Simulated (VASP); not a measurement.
# HfO2 (P1) in VASP: further runs

The runs below take HfO2 through single point, with PBE.

Program: VASP 6.6.1. These are calculated values, not measurements. Logs are shortened: lines on timing, memory, paths and dates and some standing lists are left out, and cuts for length are marked.

## (1) The cell of the first run

The typed cell holds 24 atoms: a = 7.563 Å, b = 7.563 Å, c = 7.563 Å, α = 60.00°, β = 60.00°, γ = 60.00°.

## (2) Single point, PBE

Contents of INCAR:

```
SYSTEM = HfO2
PREC = Accurate
ENCUT = 520
EDIFF = 1E-6
ISMEAR = 0
SIGMA = 0.05
LREAL = .False.
LASPH = .True.
NELM = 120
ALGO = Normal
ISIF = 2
LWAVE = .False.
LCHARG = .False.
GGA = PE
NBANDS = 106
GGA_COMPAT = .False.
```

Contents of KPOINTS:

```
regular mesh
0
Gamma
  2 2 2
  0 0 0
```

Contents of POSCAR:

```
HfO2
1.0
    0.0000000000      5.3477030000      5.3477030000
    5.3477030000      0.0000000000      5.3477030000
    5.3477030000      5.3477030000      0.0000000000
Hf O
8 16
Direct
    0.0406877495     -0.0392819123      0.0285199085
   -0.0437639300      0.0404400731      0.4569402040
   -0.0393266043      0.5350074602     -0.0364808966
    0.0096122578      0.4747848749      0.5103708078
    0.4802443217      0.0341327856     -0.0248704911
    0.4610349528      0.0416255353      0.4934443816
    0.4858956266      0.4929827816     -0.0352595311
    0.5151984880      0.5279319925      0.4611655696
    0.1717136311      0.0139649678      0.1564863456
    0.0569452903      0.1183711025      0.6207050953
    0.1524358215      0.6266031416      0.1850354255
    0.1982836369      0.6310423372      0.5832111469
    0.7088062856      0.1518976465      0.0614148729
    0.5695431291      0.1757278779      0.6616086383
    0.5777263621      0.5942874913      0.1242127695
    0.6568404229      0.5619677271      0.6062940481
    0.3519143640      0.3189856467      0.4059265258
    0.2987820191      0.3496752718      0.9726330165
    0.4322269767      0.9057175576      0.3634654916
    0.3403909118      0.9562648674      0.8024722951
    0.9079934880      0.3549106037      0.2882962087
    0.9485918534      0.3645315568      0.8390077946
    0.8505295638      0.8892598374      0.3829929411
    0.8684567000      0.8246094632      0.8531349815
```

Potentials or basis: VASP PAW PBE potentials, release 64 (Hf_pv, O).

Launch:

```bash
cat potpaw_PBE.64/Hf_pv/POTCAR potpaw_PBE.64/O/POTCAR > POTCAR
mpirun -np 1 vasp_std > vasp.out
```

OUTCAR:

```text
SYSTEM = HfO2
   PREC = Accurate
   ENCUT = 520
   EDIFF = 1E-6
   ISMEAR = 0
   LREAL = .False.
   LASPH = .True.
   NELM = 120
   ISIF = 2
   GGA = PE

 ion  position               nearest neighbor table
   1  0.041  0.961  0.029-   9 1.96  20 2.04  11 2.09  13 2.14  23 2.24  22 2.52  10 2.65   2 3.28
                             5 3.44   7 3.50   4 3.67   6 3.67   3 3.85
   2  0.956  0.040  0.457-  21 2.00  23 2.06   9 2.07  10 2.14  14 2.46  24 2.51  12 2.64   1 3.28
                             8 3.53   6 3.61   4 3.73   3 3.74   5 3.77   5 3.81   3 3.83
   3  0.961  0.535  0.964-  24 1.79  22 1.99  21 2.07  18 2.24  15 2.41  12 2.47   4 3.49   8 3.58
                             5 3.71   2 3.74   7 3.75   2 3.83   7 3.83   1 3.85   5 3.86
   4  0.010  0.475  0.510-  22 2.06  11 2.07  17 2.13  16 2.21  10 2.27  23 2.56  12 2.62  21 2.78
                             6 3.35   3 3.49   1 3.67   7 3.72   2 3.73   8 3.74   8 3.86
   5  0.480  0.034  0.975-  14 1.95  18 2.07   9 2.07  20 2.44  24 2.47  19 2.48  13 2.73  15 2.74
                             1 3.44   7 3.45   6 3.69   3 3.71   8 3.76   2 3.77   2 3.81   8 3.82
   6  0.461  0.042  0.493-  17 1.72  19 1.88  20 1.91  23 2.41  10 2.54  14 2.55  13 2.76   4 3.35
                             2 3.61   1 3.67   5 3.69   7 3.73   8 3.78   8 3.82
   7  0.486  0.493  0.965-  18 2.14  15 2.19  13 2.24  16 2.25  11 2.26  17 2.73  20 2.86  22 2.88
                             5 3.45   1 3.50   8 3.58   4 3.72   6 3.73   3 3.75   3 3.83
   8  0.515  0.528  0.461-  12 1.96  16 2.04  15 2.17  14 2.25  19 2.38  21 2.49  17 2.71   2 3.53
                             3 3.58   7 3.58   4 3.74   5 3.76   6 3.78   5 3.82   6 3.82   4 3.86
   9  0.172  0.014  0.156-   1 1.96   2 2.07   5 2.07
  10  0.057  0.118  0.621-   2 2.14   4 2.27   6 2.54   1 2.65
  11  0.152  0.627  0.185-   4 2.07   1 2.09   7 2.26
  12  0.198  0.631  0.583-   8 1.96   3 2.47   4 2.62   2 2.64
  13  0.709  0.152  0.061-   1 2.14   7 2.24   5 2.73   6 2.76
  14  0.570  0.176  0.662-   5 1.95   8 2.25   2 2.46   6 2.55
  15  0.578  0.594  0.124-   8 2.17   7 2.19   3 2.41   5 2.74
  16  0.657  0.562  0.606-   8 2.04   4 2.21   7 2.25
  17  0.352  0.319  0.406-   6 1.72   4 2.13   8 2.71   7 2.73
  18  0.299  0.350  0.973-   5 2.07   7 2.14   3 2.24
  19  0.432  0.906  0.363-   6 1.88   8 2.38   5 2.48
  20  0.340  0.956  0.802-   6 1.91   1 2.04   5 2.44   7 2.86
  21  0.908  0.355  0.288-   2 2.00   3 2.07   8 2.49   4 2.78
  22  0.949  0.365  0.839-   3 1.99   4 2.06   1 2.52   7 2.88
  23  0.851  0.889  0.383-   2 2.06   1 2.24   6 2.41   4 2.56
  24  0.868  0.825  0.853-   3 1.79   5 2.47   2 2.51

  LATTYP: Found a face centered cubic cell.
 ALAT       =    10.6954060000

  Lattice vectors:

 A1 = (   0.0000000000,   5.3477030000,   5.3477030000)
 A2 = (   5.3477030000,   0.0000000000,   5.3477030000)
 A3 = (   5.3477030000,   5.3477030000,   0.0000000000)

Analysis of symmetry for initial positions (statically):
=====================================================================
 Subroutine PRICEL returns:
 Original cell was already a primitive cell.

 Routine SETGRP: Setting up the symmetry group for a
 face centered cubic supercell.

 Subroutine GETGRP returns: Found  1 space group operations
 (whereof  1 operations were pure point group operations)
 out of a pool of 48 trial point group operations.

The static configuration has the point symmetry C_1 .

Analysis of symmetry for dynamics (positions and initial velocities):
=====================================================================
 Subroutine PRICEL returns:
 Original cell was already a primitive cell.

 Routine SETGRP: Setting up the symmetry group for a
 face centered cubic supercell.

 Subroutine GETGRP returns: Found  1 space group operations
 (whereof  1 operations were pure point group operations)
 out of a pool of 48 trial point group operations.

The dynamic configuration has the point symmetry C_1 .

 Subroutine INISYM returns: Found  1 space group operations
 (whereof  1 operations are pure point group operations),
 and found     1 'primitive' translations

----------------------------------------------------------------------------------------

                                     Primitive cell

  volume of cell :     305.8664

  direct lattice vectors                    reciprocal lattice vectors
     0.000000000  5.347703000  5.347703000    -0.093498087  0.093498087  0.093498087
     5.347703000  0.000000000  5.347703000     0.093498087 -0.093498087  0.093498087
     5.347703000  5.347703000  0.000000000     0.093498087  0.093498087 -0.093498087

  length of vectors
     7.562794110  7.562794110  7.562794110     0.161943437  0.161943437  0.161943437

  position of ions in fractional coordinates (direct lattice)
     0.040687750  0.960718088  0.028519909
     0.956236070  0.040440073  0.456940204
     0.960673396  0.535007460  0.963519103
     0.009612258  0.474784875  0.510370808
     0.480244322  0.034132786  0.975129509
     0.461034953  0.041625535  0.493444382
[... 16 lines left out ...]
     0.850529564  0.889259837  0.382992941
     0.868456700  0.824609463  0.853134981

  ion indices of the primitive-cell ions
   primitive index   ion index
                 1           1
                 2           2
                 3           3
                 4           4
                 5           5
                 6           6
[... 16 lines left out ...]
                23          23
                24          24

----------------------------------------------------------------------------------------

 KPOINTS: regular mesh

Automatic generation of k-mesh.
 Grid dimensions read from file:
 generate k-points for:    2    2    2

 Generating k-lattice:

  Cartesian coordinates                     Fractional coordinates (reciprocal lattice)
    -0.046749043  0.046749043  0.046749043     0.500000000  0.000000000  0.000000000
     0.046749043 -0.046749043  0.046749043     0.000000000  0.500000000  0.000000000
     0.046749043  0.046749043 -0.046749043     0.000000000  0.000000000  0.500000000

  Length of vectors
     0.080971718  0.080971718  0.080971718

  Shift w.r.t. Gamma in fractional coordinates (k-lattice)
     0.000000000  0.000000000  0.000000000

 Subroutine IBZKPT returns following result:
 ===========================================

 Found      8 irreducible k-points:

 Following reciprocal coordinates:
            Coordinates               Weight
  0.000000  0.000000  0.000000      1.000000
  0.500000  0.000000  0.000000      1.000000
  0.000000  0.500000  0.000000      1.000000
  0.000000  0.000000  0.500000      1.000000
  0.500000  0.500000  0.500000      1.000000
  0.500000  0.500000  0.000000      1.000000
  0.000000  0.500000  0.500000      1.000000
  0.500000  0.000000  0.500000      1.000000
   k-points           NKPTS =      8   k-points in BZ     NKDIM =      8   number of bands    NBANDS=    106
   number of dos      NEDOS =    301   number of ions     NIONS =     24
   total plane-waves  NPLWV = 175616
   dimension x,y,z NGX =    56 NGY =   56 NGZ =   56
   dimension x,y,z NGXF=   112 NGYF=  112 NGZF=  112
   ions per type =               8  16
   NGX,Y,Z   is equivalent  to a cutoff of  12.31, 12.31, 12.31 a.u.
   NGXF,Y,Z  is equivalent  to a cutoff of  24.62, 24.62, 24.62 a.u.
 SYSTEM =  HfO2
   PREC   = accura    normal or accurate (medium, high low for compatibility)
   ISTART =      0    job   : 0-new  1-cont  2-samecut
   ICHARG =      2    charge: 1-file 2-atom 10-const
   ISPIN  =      1    spin polarized calculation?
   LNONCOLLINEAR =      F non collinear calculations
   LSORBIT =      F    spin-orbit coupling
   LASPH  =      T    aspherical Exc in radial PAW
   ENCUT  =  520.0 eV  38.22 Ry    6.18 a.u.  14.06 14.06 14.06*2*pi/ulx,y,z
   NELM   =    120;   NELMIN=  2; NELMDL= -5     # of ELM steps
   EDIFF  = 0.1E-05   stopping-criterion for ELM
   LREAL  =      F    real-space projection
   EDIFFG = 0.1E-04   stopping-criterion for IOM
   NSW    =      0    number of steps for IOM
   IBRION =     -1    ionic relax: 0-MD 1-quasi-New 2-CG
   NFREE  =      0    steps in history (QN), initial steepest desc. (CG)
   ISIF   =      2    stress and relaxation
   ISYM   =      2    0-nonsym 1-usesym 2-fastsym
   POTIM  = 0.5000    time-step for ionic-motion
   TEBEG  =    0.0;   TEEND  =   0.0 temperature during run
   PSTRESS=    0.0 pullay stress
   NELECT =     176.0000    total number of electrons
   NUPDOWN=      -1.0000    fix difference up-down
   EMIN   =  10.00;   EMAX   =-10.00  energy-range for DOS
   EFERMI =   0.00;   METHOD = LEGACY
   ISMEAR =     0;   SIGMA  =   0.05  broadening in eV -4-tet -1-fermi 0-gaus
   EFERMI_NEDOS =   21; number of points for ismear=-14 and -15
   IALGO  =     38    algorithm
   IMIX   =      4    mixing-type and parameters
     AMIX     =   0.40;   BMIX     =  1.00
     AMIX_MAG =   1.60;   BMIX_MAG =  1.00
  volume/ion in A,a.u.               =      12.74        86.00
  Fermi-wavevector in a.u.,A,eV,Ry     =   1.361659  2.573163 25.226779  1.854116
  Thomas-Fermi vector in A             =   2.488216
   LORBIT       =      0    0 simple, 1 ext, 2 COOP (PROOUT), +10 PAW based schemes
   GGA     = PE    functional components
   LHFCALC =     F    Hartree Fock is set to
   AEXX    =    0.0000 exact exchange contribution
   IVDW    =     0    specifies the selected vdW correction
   LEPSILON=     F    determine dielectric tensor
   LRPA    =     F    only Hartree local field effects (RPA)
 non-spin polarized calculation
 Gauss-broadening in eV      SIGMA  =   0.05
  energy-cutoff  :      520.00
  volume of cell :      305.87
 maximum number of plane-waves:      8291
   NGX = 29   NGY = 29   NGZ = 29

 number of electron     176.0000001 magnetization

 Free energy of the ion-electron system (eV)
  ---------------------------------------------------
  ext. energy  EPLUGINS =         0.00000000
  ---------------------------------------------------
  free energy    TOTEN  =      -233.16417740 eV

  energy without entropy =     -233.16417740  energy(sigma->0) =     -233.16417740

 E-fermi :   3.3917     XC(G=0): -10.9264

 val. band max:        3.1300083374   @ k =   0.5000   0.0000   0.5000
 cond. band min:       5.9127114220   @ k =   0.0000   0.5000   0.5000
 fundamental gap:      2.7827030845
 Fermi energy:         3.3916694658

 k-point     1 :       0.0000    0.0000    0.0000
  band No.  band energies     occupation
      1     -28.2432      2.00000
      2     -28.1679      2.00000
      3     -28.0860      2.00000
      4     -27.7202      2.00000
      5     -27.7069      2.00000
      6     -27.6819      2.00000
[... 92 lines left out ...]
     99       7.5471      0.00000
    100       7.7046      0.00000

 k-point     2 :       0.5000    0.0000    0.0000
  band No.  band energies     occupation
      1     -28.2411      2.00000
      2     -28.1650      2.00000
      3     -28.0797      2.00000
      4     -27.7159      2.00000
      5     -27.7023      2.00000
      6     -27.6646      2.00000
[... 607 lines left out ...]
     99       7.7869      0.00000
    100       7.9011      0.00000

 k-point     8 :       0.5000    0.0000    0.5000
  band No.  band energies     occupation
      1     -28.2411      2.00000
      2     -28.1636      2.00000
      3     -28.0811      2.00000
      4     -27.7154      2.00000
      5     -27.6971      2.00000
      6     -27.6748      2.00000
[... 92 lines left out ...]
     99       7.6750      0.00000
    100       7.8022      0.00000
 [bands above 100 left out]

------------------------ aborting loop because EDIFF is reached ----------------------------------------

  FORCE on cell =-STRESS in cart. coord.  units (eV):
  Direction    XX          YY          ZZ          XY          YZ          ZX
  --------------------------------------------------------------------------------------
  -------------------------------------------------------------------------------------
  Total      -12.5756817    -12.3086326     -6.3736947     -0.2095727     -8.1405397      8.5294671
  in kB      -65.8734310    -64.4745854    -33.3864315     -1.0977752    -42.6414485     44.6787123
  external PRESSURE =     -54.5781493 kB  Pullay stress =       0.0000000 kB

 VOLUME and BASIS-vectors are now :
 -----------------------------------------------------------------------------
  energy-cutoff  :      520.00
  volume of cell :      305.87
      direct lattice vectors                 reciprocal lattice vectors
     0.000000000  5.347703000  5.347703000    -0.093498087  0.093498087  0.093498087
     5.347703000  0.000000000  5.347703000     0.093498087 -0.093498087  0.093498087
     5.347703000  5.347703000  0.000000000     0.093498087  0.093498087 -0.093498087

 POSITION                                       TOTAL-FORCE (eV/Angst)
 -----------------------------------------------------------------------------------
      5.29015      0.37010      5.35522         0.823073     -2.768277     -1.305456
      2.65984      7.55725      5.32993         1.031799      3.148779      0.036417
      8.01367     10.29001      7.99846        -3.858258      3.113347     -2.458372
      5.26832      2.78071      2.59041        -0.734764      0.948843     -0.955630
      5.39724      7.78291      2.75074         0.681416      1.629487     -0.746037
      2.86139      5.10427      2.68808        -5.833461      5.182995     -1.535223
[... 16 lines left out ...]
      6.80363      6.59651      9.30388         1.246179      0.132626     -1.090768
      8.97208      9.20656      9.05402         3.647361     -3.399373      1.851578
 -----------------------------------------------------------------------------------
    total drift:                                0.000337     -0.000661      0.000092

  FREE ENERGIE OF THE ION-ELECTRON SYSTEM (eV)
  ---------------------------------------------------
  free  energy   TOTEN  =      -233.1641774015 eV

  energy  without entropy=     -233.1641774015  energy(sigma->0) =     -233.16417740
```

It took 10 min on 1 thread of Oxide Virtual Turin-like, shared host; peak memory 0.49 GiB.

Results:

```
Free energy            : -233.1642 eV
Pressure               : -5.5 GPa
Largest force          : 8.126 eV/Å
Band gap on the k mesh : 2.78 eV (least direct gap 2.87 eV)
```

Forces in eV/Å, atoms in the order of the input:
```
Hf   0.823 -2.768 -1.305
Hf   1.032  3.149  0.036
Hf  -3.858  3.113 -2.458
Hf  -0.735  0.949 -0.956
Hf   0.681  1.629 -0.746
Hf  -5.833  5.183 -1.535
Hf  -0.495  3.025 -1.015
Hf  -0.246 -1.812 -0.333
O    0.503  0.524  0.689
O    0.485 -0.715  0.990
O   -1.490 -2.425  1.566
O    0.016 -0.441 -0.688
O    0.922 -2.684 -0.869
O   -1.293 -0.504  2.994
O    0.006 -0.169  0.795
O    1.288  1.475 -1.100
O    4.678 -5.119  4.237
O    0.228  0.720  1.725
O   -4.108 -1.891 -1.268
O    0.533  3.336 -2.306
O    1.587 -0.807 -0.601
O    0.383 -0.502  1.387
O    1.246  0.133 -1.091
O    3.647 -3.399  1.852
```

Levels at points of the mesh, in eV from the valence-band top:
| k point | band 84 | band 85 | band 86 | band 87 | band 88 | band 89 | band 90 | band 91 | band 92 | band 93 |
| --- | --- | --- | --- | --- | --- | --- | --- | --- | --- | --- |
| (0.00, 0.00, 0.00) | -1.01 | -0.94 | -0.73 | -0.53 | -0.06 | 2.91 | 3.22 | 3.26 | 3.49 | 3.72 |
| (0.50, 0.00, 0.00) | -0.99 | -0.97 | -0.89 | -0.51 | -0.35 | 2.89 | 3.24 | 3.60 | 3.64 | 3.75 |
| (0.00, 0.50, 0.00) | -1.07 | -0.93 | -0.72 | -0.53 | -0.13 | 2.84 | 3.10 | 3.57 | 3.59 | 3.84 |
| (0.00, 0.00, 0.50) | -1.03 | -0.85 | -0.76 | -0.50 | -0.31 | 3.01 | 3.26 | 3.50 | 3.71 | 3.76 |
| (0.50, 0.50, 0.50) | -0.99 | -0.95 | -0.78 | -0.60 | -0.15 | 2.85 | 3.35 | 3.47 | 3.68 | 3.85 |
| (0.50, 0.50, 0.00) | -0.98 | -0.88 | -0.78 | -0.40 | -0.04 | 2.87 | 3.26 | 3.60 | 3.81 | 3.82 |
| (0.00, 0.50, 0.50) | -0.99 | -0.89 | -0.68 | -0.47 | -0.08 | 2.78 | 3.37 | 3.47 | 3.64 | 3.84 |
| (0.50, 0.00, 0.50) | -0.96 | -0.89 | -0.80 | -0.59 | 0.00 | 2.87 | 3.37 | 3.43 | 3.63 | 3.72 |

Caveat: the k points lie up to 0.51 Å⁻¹ apart; spin-orbit coupling is left out, which moves the levels of the heavy elements; forces of over 1 eV/Å act on the atoms, so gaps and moduli don't describe the material at rest. A k mesh can miss the band edges.

(Part 1 of 2 ends here.)
